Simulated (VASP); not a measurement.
LaScN2:

```
CELL_PARAMETERS angstrom
3.83362 0.00000 0.00000
-1.91681 3.30810 0.00000
0.00000 0.00000 5.71957
ATOMIC_POSITIONS crystal
Sc 0.33317 0.66634 0.99610
La 0.66704 0.33407 0.47613
N 0.33322 0.66645 0.35246
N 0.66657 0.33314 0.92531
```

This cell differs from its parent crystal: uniaxial x strain +0.4%.

Base run:

| Property | Result |
| --- | --- |
| Program | VASP 6.6.1 |
| Functional | r2SCAN |
| Potentials or basis | VASP PAW PBE potentials, release 64 (Sc_sv, La, N) |
| Cutoff | 520 eV |
| k mesh | 12 × 12 × 4 |
| Occupations | gaussian, width 0.01 eV |
| Spin | no spin polarisation |

Its results: band gap on the k mesh 2.35 eV, indirect (least direct gap 2.64 eV); pressure -0.2 GPa; largest force 0.116 eV/Å.

Task: The run is repeated on the same cell with these changes: functional from r2SCAN to PBE; occupations from gaussian, width 0.01 eV to fermi-dirac, width 0.02 eV. What comes out?

Result: Band gap on the k mesh 1.99 eV, indirect (least direct gap 2.32 eV); pressure 0.5 GPa; largest force 0.122 eV/Å.

Caveats: spin-orbit coupling is left out, which moves the levels of the heavy elements; the PAW data sets were made with another functional, which shifts forces and pressure a little (some runs).

A k mesh can miss the band edges.

Wall time of the runs with 4 atoms in the input: PBE single point, 4.3 min; r2SCAN single point, 19 min. They ran on one MPI rank of Intel Xeon Platinum 8488C (Sapphire Rapids). Launch command: `mpirun -np 1 vasp_std > vasp.out`. This isn't a like-for-like benchmark. The hosts were shared with other jobs, which can slow a run.
